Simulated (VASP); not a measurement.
# SnTe (R-3m) in VASP: single point with PBE

Aim: the single point of SnTe with PBE.

Program: VASP 6.6.1. These are calculated values, not measurements. Logs are shortened: lines on timing, memory, paths and dates and some standing lists are left out, and cuts for length are marked.

### Step 1. The cell of the first run

The structure is trigonal, space group R-3m (No. 166). Conventional cell: a = 4.271 Å, b = 4.271 Å, c = 11.638 Å, α = 90.00°, β = 90.00°, γ = 120.00°. Within 4.1 Å of Sn (site symmetry -3m) lie 6 Te at 3.14 Å. Within 4.1 Å of Te (site symmetry -3m) lie 6 Sn at 3.14 Å.

### Step 2. Single point, PBE (epitaxial 111 strain -5.3%)

The input, INCAR:

```
PREC = Accurate ; ENCUT = 500
EDIFF = 1E-6 ; ISMEAR = -1
SIGMA = 0.02 ; LREAL = F
LASPH = T ; NELM = 120
ALGO = Normal ; ISIF = 2
LWAVE = F ; LCHARG = F
GGA = PE ; NBANDS = 17
GGA_COMPAT = F
```

The input, KPOINTS:

```
regular mesh
0
Gamma
  8 8 8
```

The input, POSCAR:

```
SnTe
1.0
    0.2262506843      3.2465462257      3.2465462257
    3.2465462257      0.2262506843      3.2465462257
    3.2465462257      3.2465462257      0.2262506843
Sn Te
1 1
Direct
    0.0000000000      0.0000000000      0.0000000000
    0.5000000000      0.5000000000      0.5000000000
```

Potentials or basis: VASP PAW PBE potentials, release 64 (Sn_d, Te).

Run with:

```bash
> cat potpaw_PBE.64/Sn_d/POTCAR potpaw_PBE.64/Te/POTCAR > POTCAR
> mpirun -np 1 vasp_std > vasp.out
```

OUTCAR:

```text
PREC = Accurate
   ENCUT = 500
   EDIFF = 1E-6
   ISMEAR = -1
   LREAL = F
   LASPH = T
   NELM = 120
   ISIF = 2
   GGA = PE

 ion  position               nearest neighbor table
   1  0.000  0.000  0.000-   2 3.14   2 3.14   2 3.14   2 3.14   2 3.14   2 3.14
   2  0.500  0.500  0.500-   1 3.14   1 3.14   1 3.14   1 3.14   1 3.14   1 3.14

  LATTYP: Found a trigonal (rhomboedric) cell.
 ALAT       =     4.5968809168
 COS(alpha) =     0.5683096145

  Lattice vectors:

 A1 = (   0.2262506843,   3.2465462257,   3.2465462257)
 A2 = (   3.2465462257,   0.2262506843,   3.2465462257)
 A3 = (   3.2465462257,   3.2465462257,   0.2262506843)

Analysis of symmetry for initial positions (statically):
=====================================================================
 Subroutine PRICEL returns:
 Original cell was already a primitive cell.

 Routine SETGRP: Setting up the symmetry group for a
 trigonal (rhombohedral) supercell.

 Subroutine GETGRP returns: Found 12 space group operations
 (whereof 12 operations were pure point group operations)
 out of a pool of 12 trial point group operations.

The static configuration has the point symmetry D_3d.

Analysis of symmetry for dynamics (positions and initial velocities):
=====================================================================
 Subroutine PRICEL returns:
 Original cell was already a primitive cell.

 Routine SETGRP: Setting up the symmetry group for a
 trigonal (rhombohedral) supercell.

 Subroutine GETGRP returns: Found 12 space group operations
 (whereof 12 operations were pure point group operations)
 out of a pool of 12 trial point group operations.

The dynamic configuration has the point symmetry D_3d.

 Subroutine INISYM returns: Found 12 space group operations
 (whereof 12 operations are pure point group operations),
 and found     1 'primitive' translations

----------------------------------------------------------------------------------------

                                     Primitive cell

  volume of cell :      61.2951

  direct lattice vectors                    reciprocal lattice vectors
     0.226250684  3.246546226  3.246546226    -0.171120927  0.159972499  0.159972499
     3.246546226  0.226250684  3.246546226     0.159972499 -0.171120927  0.159972499
     3.246546226  3.246546226  0.226250684     0.159972499  0.159972499 -0.171120927

  length of vectors
[... 73 lines left out ...]
   PREC   = accura    normal or accurate (medium, high low for compatibility)
   ISTART =      0    job   : 0-new  1-cont  2-samecut
   ICHARG =      2    charge: 1-file 2-atom 10-const
   ISPIN  =      1    spin polarized calculation?
   LNONCOLLINEAR =      F non collinear calculations
   LSORBIT =      F    spin-orbit coupling
   LASPH  =      T    aspherical Exc in radial PAW
   ENCUT  =  500.0 eV  36.75 Ry    6.06 a.u.   8.38  8.38  8.38*2*pi/ulx,y,z
   NELM   =    120;   NELMIN=  2; NELMDL= -5     # of ELM steps
   EDIFF  = 0.1E-05   stopping-criterion for ELM
   LREAL  =      F    real-space projection
   EDIFFG = 0.1E-04   stopping-criterion for IOM
   NSW    =      0    number of steps for IOM
   IBRION =     -1    ionic relax: 0-MD 1-quasi-New 2-CG
   NFREE  =      0    steps in history (QN), initial steepest desc. (CG)
   ISIF   =      2    stress and relaxation
   ISYM   =      2    0-nonsym 1-usesym 2-fastsym
   POTIM  = 0.5000    time-step for ionic-motion
   TEBEG  =    0.0;   TEEND  =   0.0 temperature during run
   PSTRESS=    0.0 pullay stress
   NELECT =      20.0000    total number of electrons
   NUPDOWN=      -1.0000    fix difference up-down
   EMIN   =  10.00;   EMAX   =-10.00  energy-range for DOS
   EFERMI =   0.00;   METHOD = LEGACY
   ISMEAR =    -1;   SIGMA  =   0.02  broadening in eV -4-tet -1-fermi 0-gaus
   EFERMI_NEDOS =   21; number of points for ismear=-14 and -15
   IALGO  =     38    algorithm
   IMIX   =      4    mixing-type and parameters
     AMIX     =   0.40;   BMIX     =  1.00
     AMIX_MAG =   1.60;   BMIX_MAG =  1.00
  volume/ion in A,a.u.               =      30.65       206.82
  Fermi-wavevector in a.u.,A,eV,Ry     =   1.127049  2.129814 17.282667  1.270240
  Thomas-Fermi vector in A             =   2.263734
   LORBIT       =      0    0 simple, 1 ext, 2 COOP (PROOUT), +10 PAW based schemes
   GGA     = PE    functional components
   LHFCALC =     F    Hartree Fock is set to
   AEXX    =    0.0000 exact exchange contribution
   IVDW    =     0    specifies the selected vdW correction
   LEPSILON=     F    determine dielectric tensor
   LRPA    =     F    only Hartree local field effects (RPA)
 non-spin polarized calculation
  energy-cutoff  :      500.00
  volume of cell :       61.30
 maximum number of plane-waves:      1581
 NGX is ok and might be reduce to    36

 number of electron      20.0000006 magnetization

 Free energy of the ion-electron system (eV)
  ---------------------------------------------------
  ext. energy  EPLUGINS =         0.00000000
  ---------------------------------------------------
  free energy    TOTEN  =        -7.47610485 eV

  energy without entropy =       -7.47514796  energy(sigma->0) =       -7.47562640

 E-fermi :   7.1565     XC(G=0):  -9.5961

 val. band max:        7.1288188232   @ k =  -0.1250   0.5000   0.1250
 cond. band min:       7.1599261278   @ k =   0.5000   0.0000   0.0000
 fundamental gap:      0.0311073046
 Fermi energy:         7.1564669840

 k-point     1 :       0.0000    0.0000    0.0000
  band No.  band energies     occupation
      1     -14.7171      2.00000
      2     -14.7171      2.00000
      3     -14.7095      2.00000
      4     -14.7077      2.00000
      5     -14.7077      2.00000
      6      -5.7287      2.00000
[... 457 lines left out ...]
      4     -14.7047      2.00000
      5     -14.7038      2.00000
      6      -4.9472      2.00000
[... 9 lines left out ...]
     16      14.0253      0.00000
     17      16.4525      0.00000

 [... further k-points ...]
[... 5 lines left out ...]
  --------------------------------------------------------------------------------------
  -------------------------------------------------------------------------------------
  Total        1.1131017      1.1131017      1.1131017     -0.3516517     -0.3516517     -0.3516517
  in kB       29.0950914     29.0950914     29.0950914     -9.1917363     -9.1917363     -9.1917363
  external PRESSURE =      29.0950914 kB  Pullay stress =       0.0000000 kB

 VOLUME and BASIS-vectors are now :
 -----------------------------------------------------------------------------
  energy-cutoff  :      500.00
  volume of cell :       61.30
      direct lattice vectors                 reciprocal lattice vectors
     0.226250684  3.246546226  3.246546226    -0.171120927  0.159972499  0.159972499
     3.246546226  0.226250684  3.246546226     0.159972499 -0.171120927  0.159972499
     3.246546226  3.246546226  0.226250684     0.159972499  0.159972499 -0.171120927

 POSITION                                       TOTAL-FORCE (eV/Angst)
 -----------------------------------------------------------------------------------
      0.00000      0.00000      0.00000        -0.000000     -0.000000      0.000000
      3.35967      3.35967      3.35967         0.000000      0.000000     -0.000000
 -----------------------------------------------------------------------------------
    total drift:                               -0.000000      0.000000      0.000000

  FREE ENERGIE OF THE ION-ELECTRON SYSTEM (eV)
  ---------------------------------------------------
  free  energy   TOTEN  =        -7.4761048513 eV

  energy  without entropy=       -7.4751479564  energy(sigma->0) =       -7.47562640
```

OSZICAR:

```text
N       E                     dE             d eps       ncg     rms          rms(c)
DAV:   1     0.127066529161E+03    0.12707E+03   -0.93873E+03  2220   0.133E+03
DAV:   2     0.398306035805E+01   -0.12308E+03   -0.11989E+03  2372   0.331E+02
DAV:   3    -0.719083198600E+01   -0.11174E+02   -0.11051E+02  2748   0.885E+01
DAV:   4    -0.751204171114E+01   -0.32121E+00   -0.32098E+00  2626   0.156E+01
DAV:   5    -0.752480346710E+01   -0.12762E-01   -0.12761E-01  3256   0.304E+00    0.486E+00
DAV:   6    -0.747415715378E+01    0.50646E-01   -0.11934E-01  2982   0.231E+00    0.306E+00
DAV:   7    -0.747586475886E+01   -0.17076E-02   -0.45920E-02  2815   0.107E+00    0.794E-01
DAV:   8    -0.747597158132E+01   -0.10682E-03   -0.59570E-03  2808   0.605E-01    0.168E-01
DAV:   9    -0.747609135598E+01   -0.11977E-03   -0.35671E-04  2850   0.169E-01    0.289E-02
DAV:  10    -0.747609984109E+01   -0.84851E-05   -0.33517E-05  2866   0.478E-02    0.166E-02
DAV:  11    -0.747610486633E+01   -0.50252E-05   -0.18682E-05  2584   0.370E-02    0.147E-02
DAV:  12    -0.747610485132E+01    0.15006E-07   -0.83414E-07  1930   0.759E-03
   1 F= -.74761049E+01 E0= -.74756264E+01  d E =-.956895E-03
```

Wall time 44 s (1 thread of Intel Xeon (Emerald Rapids), shared host); peak memory 0.24 GiB.

Results:

```
Free energy            : -7.4761 eV
Pressure               : 2.9 GPa
Band gap on the k mesh : zero (bands 10 and 11 overlap by 0.69 eV)
```

Stress tensor (GPa, compression positive):
```
 2.91 -0.92 -0.92
-0.92  2.91 -0.92
-0.92 -0.92  2.91
```

Levels at points of the mesh, in eV from the Fermi level:
| k point | band 8 | band 9 | band 10 | band 11 | band 12 | band 13 |
| --- | --- | --- | --- | --- | --- | --- |
| (0.00, 0.00, 0.00) | -2.84 | -1.75 | -1.75 | 3.40 | 3.40 | 3.72 |
| (0.50, 0.00, 0.00) | -2.13 | -1.69 | -0.47 | 0.00 | 0.35 | 0.50 |
| (0.50, 0.50, 0.00) | -5.65 | -4.11 | -3.38 | 2.22 | 4.85 | 5.01 |
| (0.50, 0.50, 0.50) | -1.39 | -1.39 | 0.67 | 0.82 | 0.93 | 0.93 |

Caveat: the cell differs from its parent crystal (epitaxial 111 strain -5.3%); semilocal functionals underestimate gaps, and a narrow one can read as zero; spin-orbit coupling is left out, which moves the levels of the heavy elements.

The gap in the log of VASP goes by the Fermi energy; the results here count the filled bands.